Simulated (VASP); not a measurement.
# CoSi (P2_13) in VASP: single point with PBE

Aim: the single point of CoSi with PBE.

Program: VASP 6.6.1. These are calculated values, not measurements. Logs are shortened: lines on timing, memory, paths and dates and some standing lists are left out, and cuts for length are marked.

## (1) The cell of the first run

The structure is cubic, space group P2_13 (No. 198). Conventional cell: a = 4.431 Å, b = 4.431 Å, c = 4.431 Å, α = 90.00°, β = 90.00°, γ = 90.00°. Co (site symmetry 3) has 7 Si at 2.32 to 2.43 Å and 6 Co at 2.72 Å within 3.1 Å. Within 3.1 Å of Si (site symmetry 3) lie 7 Co at 2.32 to 2.43 Å and 6 Si at 2.74 Å.

## (2) Single point, PBE

File POSCAR:

```
CoSi
1.0
    4.4308490675      0.0000000000      0.0000000000
    0.0000000000      4.4308490675      0.0000000000
    0.0000000000      0.0000000000      4.4308490675
Co Si
4 4
Direct
    0.1450189122      0.1450189122      0.1450189122
    0.3549810878      0.8549810878      0.6450189122
    0.6450189122      0.3549810878      0.8549810878
    0.8549810878      0.6450189122      0.3549810878
    0.8431597104      0.8431597104      0.8431597104
    0.6568402896      0.1568402896      0.3431597104
    0.3431597104      0.6568402896      0.1568402896
    0.1568402896      0.3431597104      0.6568402896
```

File INCAR.step1:

```
SYSTEM = CoSi
PREC = Accurate ; ENCUT = 520
EDIFF = 1E-6 ; ISMEAR = 0
SIGMA = 0.1 ; LREAL = .FALSE.
LASPH = .TRUE. ; NELM = 60
ALGO = Normal ; ISIF = 2
LWAVE = .FALSE. ; LCHARG = .TRUE.
LMAXMIX = 4 ; GGA = PE
NBANDS = 36
```

File KPOINTS.step1:

```
Automatic mesh
0
G
  8 8 8
  0 0 0
```

File INCAR.step2:

```
SYSTEM = CoSi
PREC = Accurate ; ENCUT = 520
EDIFF = 1E-6 ; ISMEAR = -5
SIGMA = 0.1 ; LREAL = .FALSE.
LASPH = .TRUE. ; NELM = 60
ALGO = Normal ; ISIF = 2
LWAVE = .FALSE. ; LCHARG = .FALSE.
LMAXMIX = 4 ; GGA = PE
LORBIT = 10 ; NBANDS = 36
NEDOS = 1001 ; ICHARG = 11
```

File KPOINTS.step2:

```
Automatic mesh
0
G
  12 12 12
  0 0 0
```

Potentials or basis: VASP PAW PBE potentials, release 64 (Co, Si).

Run with:

```sh
cat potpaw_PBE.64/Co/POTCAR potpaw_PBE.64/Si/POTCAR > POTCAR
cp INCAR.step1 INCAR
cp KPOINTS.step1 KPOINTS
mpirun -np 1 vasp_std > vasp.out
cp INCAR.step2 INCAR
cp KPOINTS.step2 KPOINTS
mpirun -np 1 vasp_std > vasp.out
```

OUTCAR:

```text
SYSTEM = CoSi
   PREC = Accurate
   ENCUT = 520
   EDIFF = 1E-6
   ISMEAR = -5
   LREAL = .FALSE.
   LASPH = .TRUE.
   NELM = 60
   ISIF = 2
   GGA = PE
   LORBIT = 10
   ICHARG = 11

 ion  position               nearest neighbor table
   1  0.145  0.145  0.145-   5 2.32   6 2.34   7 2.34   8 2.34   7 2.43   8 2.43   6 2.43   3 2.72
                             4 2.72   2 2.72   2 2.72   4 2.72   3 2.72
   2  0.355  0.855  0.645-   6 2.32   5 2.34   7 2.34   8 2.34   7 2.43   8 2.43   5 2.43   1 2.72
                             1 2.72   3 2.72   3 2.72   4 2.72   4 2.72
   3  0.645  0.355  0.855-   7 2.32   6 2.34   5 2.34   8 2.34   8 2.43   6 2.43   5 2.43   1 2.72
                             4 2.72   2 2.72   2 2.72   4 2.72   1 2.72
   4  0.855  0.645  0.355-   8 2.32   6 2.34   7 2.34   5 2.34   6 2.43   5 2.43   7 2.43   1 2.72
                             3 2.72   2 2.72   1 2.72   2 2.72   3 2.72
   5  0.843  0.843  0.843-   1 2.32   2 2.34   3 2.34   4 2.34   3 2.43   4 2.43   2 2.43   6 2.74
                             7 2.74   8 2.74   6 2.74   8 2.74   7 2.74
   6  0.657  0.157  0.343-   2 2.32   1 2.34   3 2.34   4 2.34   3 2.43   4 2.43   1 2.43   8 2.74
                             5 2.74   5 2.74   7 2.74   7 2.74   8 2.74
   7  0.343  0.657  0.157-   3 2.32   2 2.34   1 2.34   4 2.34   4 2.43   2 2.43   1 2.43   8 2.74
                             5 2.74   8 2.74   6 2.74   6 2.74   5 2.74
   8  0.157  0.343  0.657-   4 2.32   2 2.34   3 2.34   1 2.34   2 2.43   1 2.43   3 2.43   7 2.74
                             5 2.74   7 2.74   5 2.74   6 2.74   6 2.74

  LATTYP: Found a simple cubic cell.
 ALAT       =     4.4308490675

  Lattice vectors:

 A1 = (   4.4308490675,   0.0000000000,   0.0000000000)
 A2 = (   0.0000000000,   4.4308490675,   0.0000000000)
 A3 = (   0.0000000000,   0.0000000000,   4.4308490675)

Analysis of symmetry for initial positions (statically):
=====================================================================
 Subroutine PRICEL returns:
 Original cell was already a primitive cell.

 Routine SETGRP: Setting up the symmetry group for a
 simple cubic supercell.

 Subroutine GETGRP returns: Found 12 space group operations
 (whereof  3 operations were pure point group operations)
 out of a pool of 48 trial point group operations.

The static configuration has the point symmetry C_3 .
 The point group associated with its full space group is T   .

Analysis of symmetry for dynamics (positions and initial velocities):
=====================================================================
 Subroutine PRICEL returns:
 Original cell was already a primitive cell.

 Routine SETGRP: Setting up the symmetry group for a
 simple cubic supercell.

 Subroutine GETGRP returns: Found 12 space group operations
 (whereof  3 operations were pure point group operations)
 out of a pool of 48 trial point group operations.

The dynamic configuration has the point symmetry C_3 .
 The point group associated with its full space group is T   .

 Subroutine INISYM returns: Found 12 space group operations
 (whereof  3 operations are pure point group operations),
 and found     1 'primitive' translations

----------------------------------------------------------------------------------------

                                     Primitive cell

  volume of cell :      86.9883

  direct lattice vectors                    reciprocal lattice vectors
     4.430849067  0.000000000  0.000000000     0.225690378  0.000000000  0.000000000
     0.000000000  4.430849067  0.000000000     0.000000000  0.225690378  0.000000000
     0.000000000  0.000000000  4.430849067     0.000000000  0.000000000  0.225690378

  length of vectors
     4.430849067  4.430849067  4.430849067     0.225690378  0.225690378  0.225690378

  position of ions in fractional coordinates (direct lattice)
     0.145018912  0.145018912  0.145018912
     0.354981088  0.854981088  0.645018912
     0.645018912  0.354981088  0.854981088
     0.854981088  0.645018912  0.354981088
     0.843159710  0.843159710  0.843159710
     0.656840290  0.156840290  0.343159710
     0.343159710  0.656840290  0.156840290
     0.156840290  0.343159710  0.656840290

  ion indices of the primitive-cell ions
   primitive index   ion index
                 1           1
                 2           2
                 3           3
[... 24 lines left out ...]
  Shift w.r.t. Gamma in fractional coordinates (k-lattice)
     0.000000000  0.000000000  0.000000000

 TETIRR: Found   1645 inequivalent tetrahedra from    10368

 Subroutine IBZKPT returns following result:
 ===========================================

 Found    119 irreducible k-points:

 Following reciprocal coordinates:
            Coordinates               Weight
  0.000000  0.000000  0.000000      1.000000
  0.083333  0.000000  0.000000      6.000000
  0.166667  0.000000  0.000000      6.000000
  0.250000  0.000000  0.000000      6.000000
  0.333333  0.000000  0.000000      6.000000
  0.416667  0.000000  0.000000      6.000000
[... 16 lines left out ...]
 -0.166667  0.333333  0.000000     12.000000
  0.416667  0.166667  0.000000     12.000000
 [... further k-points ...]
   k-points           NKPTS =    119   k-points in BZ     NKDIM =    119   number of bands    NBANDS=     36
   number of dos      NEDOS =   1001   number of ions     NIONS =      8
   total plane-waves  NPLWV =  46656
   dimension x,y,z NGX =    36 NGY =   36 NGZ =   36
   dimension x,y,z NGXF=    72 NGYF=   72 NGZF=   72
   ions per type =               4   4
   NGX,Y,Z   is equivalent  to a cutoff of  13.51, 13.51, 13.51 a.u.
   NGXF,Y,Z  is equivalent  to a cutoff of  27.01, 27.01, 27.01 a.u.
 SYSTEM =  CoSi
   PREC   = accura    normal or accurate (medium, high low for compatibility)
   ISTART =      0    job   : 0-new  1-cont  2-samecut
   ICHARG =     11    charge: 1-file 2-atom 10-const
   ISPIN  =      1    spin polarized calculation?
   LNONCOLLINEAR =      F non collinear calculations
   LSORBIT =      F    spin-orbit coupling
   LASPH  =      T    aspherical Exc in radial PAW
   ENCUT  =  520.0 eV  38.22 Ry    6.18 a.u.   8.24  8.24  8.24*2*pi/ulx,y,z
   NELM   =     60;   NELMIN=  2; NELMDL=  0     # of ELM steps
   EDIFF  = 0.1E-05   stopping-criterion for ELM
   LREAL  =      F    real-space projection
   EDIFFG = 0.1E-04   stopping-criterion for IOM
   NSW    =      0    number of steps for IOM
   IBRION =     -1    ionic relax: 0-MD 1-quasi-New 2-CG
   NFREE  =      0    steps in history (QN), initial steepest desc. (CG)
   ISIF   =      2    stress and relaxation
   ISYM   =      2    0-nonsym 1-usesym 2-fastsym
   POTIM  = 0.5000    time-step for ionic-motion
   TEBEG  =    0.0;   TEEND  =   0.0 temperature during run
   PSTRESS=    0.0 pullay stress
   NELECT =      52.0000    total number of electrons
   NUPDOWN=      -1.0000    fix difference up-down
   EMIN   =  10.00;   EMAX   =-10.00  energy-range for DOS
   EFERMI =   0.00;   METHOD = LEGACY
   ISMEAR =    -5;   SIGMA  =   0.10  broadening in eV -4-tet -1-fermi 0-gaus
   EFERMI_NEDOS =   21; number of points for ismear=-14 and -15
   IALGO  =     38    algorithm
   IMIX   =      4    mixing-type and parameters
     AMIX     =   0.40;   BMIX     =  1.00
     AMIX_MAG =   1.60;   BMIX_MAG =  1.00
  volume/ion in A,a.u.               =      10.87        73.38
  Fermi-wavevector in a.u.,A,eV,Ry     =   1.379079  2.606080 25.876342  1.901858
  Thomas-Fermi vector in A             =   2.504081
   LORBIT       =     10    0 simple, 1 ext, 2 COOP (PROOUT), +10 PAW based schemes
   GGA     = PE    functional components
   LHFCALC =     F    Hartree Fock is set to
   AEXX    =    0.0000 exact exchange contribution
   IVDW    =     0    specifies the selected vdW correction
   LEPSILON=     F    determine dielectric tensor
   LRPA    =     F    only Hartree local field effects (RPA)
 non-spin polarized calculation
 Fermi weights with tetrahedron method with Bloechl corrections
  energy-cutoff  :      520.00
  volume of cell :       86.99
 maximum number of plane-waves:      2367
 NGX is ok and might be reduce to    36

 number of electron      52.0000004 magnetization

 Free energy of the ion-electron system (eV)
  ---------------------------------------------------
  ext. energy  EPLUGINS =         0.00000000
  ---------------------------------------------------
  free energy    TOTEN  =       -54.74796614 eV

  energy without entropy =      -54.74796614  energy(sigma->0) =      -54.74796614

 E-fermi :  12.0823     XC(G=0): -12.8669

 val. band max:       12.0991183555   @ k =   0.0000   0.0000   0.0000
 cond. band min:      12.0929358624   @ k =   0.0833   0.0833   0.0000
 fundamental gap:     -0.0061824931
 Fermi energy:        12.0822993528

 k-point     1 :       0.0000    0.0000    0.0000
  band No.  band energies     occupation
      1      -1.5642      2.00000
      2       3.9298      2.00000
      3       3.9298      2.00000
      4       3.9298      2.00000
      5       6.6303      2.00000
      6       6.6303      2.00000
[... 925 lines left out ...]
     35      16.4894      0.00000
     36      18.2780      0.00000

 [... further k-points ...]

------------------------ aborting loop because EDIFF is reached ----------------------------------------

  FORCE on cell =-STRESS in cart. coord.  units (eV):
  Direction    XX          YY          ZZ          XY          YZ          ZX
  --------------------------------------------------------------------------------------
  -------------------------------------------------------------------------------------
  Total       -0.1644651     -0.1644651     -0.1644651      0.0000000     -0.0000000      0.0000000
  in kB       -3.0291690     -3.0291690     -3.0291690      0.0000000     -0.0000000      0.0000000
  external PRESSURE =      -3.0291690 kB  Pullay stress =       0.0000000 kB

 VOLUME and BASIS-vectors are now :
 -----------------------------------------------------------------------------
  energy-cutoff  :      520.00
  volume of cell :       86.99
      direct lattice vectors                 reciprocal lattice vectors
     4.430849067  0.000000000  0.000000000     0.225690378  0.000000000  0.000000000
     0.000000000  4.430849067  0.000000000     0.000000000  0.225690378  0.000000000
     0.000000000  0.000000000  4.430849067     0.000000000  0.000000000  0.225690378

 POSITION                                       TOTAL-FORCE (eV/Angst)
 -----------------------------------------------------------------------------------
      0.64256      0.64256      0.64256         0.001675      0.001675      0.001675
      1.57287      3.78829      2.85798        -0.001675     -0.001675      0.001675
      2.85798      1.57287      3.78829         0.001675     -0.001675     -0.001675
      3.78829      2.85798      1.57287        -0.001675      0.001675     -0.001675
      3.73591      3.73591      3.73591         0.003295      0.003295      0.003295
      2.91036      0.69494      1.52049        -0.003295     -0.003295      0.003295
      1.52049      2.91036      0.69494         0.003295     -0.003295     -0.003295
      0.69494      1.52049      2.91036        -0.003295      0.003295     -0.003295
 -----------------------------------------------------------------------------------
    total drift:                               -0.000000      0.000000      0.000000

  FREE ENERGIE OF THE ION-ELECTRON SYSTEM (eV)
  ---------------------------------------------------
  free  energy   TOTEN  =       -54.7479661435 eV

  energy  without entropy=      -54.7479661435  energy(sigma->0) =      -54.74796614

 total charge

# of ion       s       p       d       tot
------------------------------------------
    1        0.436   0.617   7.565   8.618
    2        0.436   0.617   7.565   8.618
    3        0.436   0.617   7.565   8.618
    4        0.436   0.617   7.565   8.618
    5        0.725   0.884   0.000   1.609
    6        0.725   0.884   0.000   1.609
    7        0.725   0.884   0.000   1.609
    8        0.725   0.884   0.000   1.609
--------------------------------------------------
tot          4.645   6.004  30.258  40.907
```

It took 3.6 min on 1 thread of Intel Xeon Platinum 8559C (Emerald Rapids), shared host; peak memory 0.4 GiB.

Results:

- Valence electrons inside the program's atomic spheres: Co 8.62; Si 1.61

Levels at points of the mesh, in eV from the Fermi level:
```
           k point  band 24  band 25  band 26  band 27  band 28  band 29
(0.00, 0.00, 0.00)    -0.75     0.02     0.02     0.02     2.52     2.52
(0.50, 0.00, 0.00)    -0.62    -0.46    -0.46     1.03     1.03     1.51
(0.50, 0.50, 0.00)    -0.97    -0.01    -0.01     0.61     0.61     2.03
(0.50, 0.50, 0.50)    -1.19    -0.20    -0.20    -0.20    -0.20     5.43
```

Caveat: the run has no spin polarisation; tetrahedron occupations give inexact forces and stress in metals. Spin polarisation is off, so any magnetic state and its effect on volume and gap are missing.
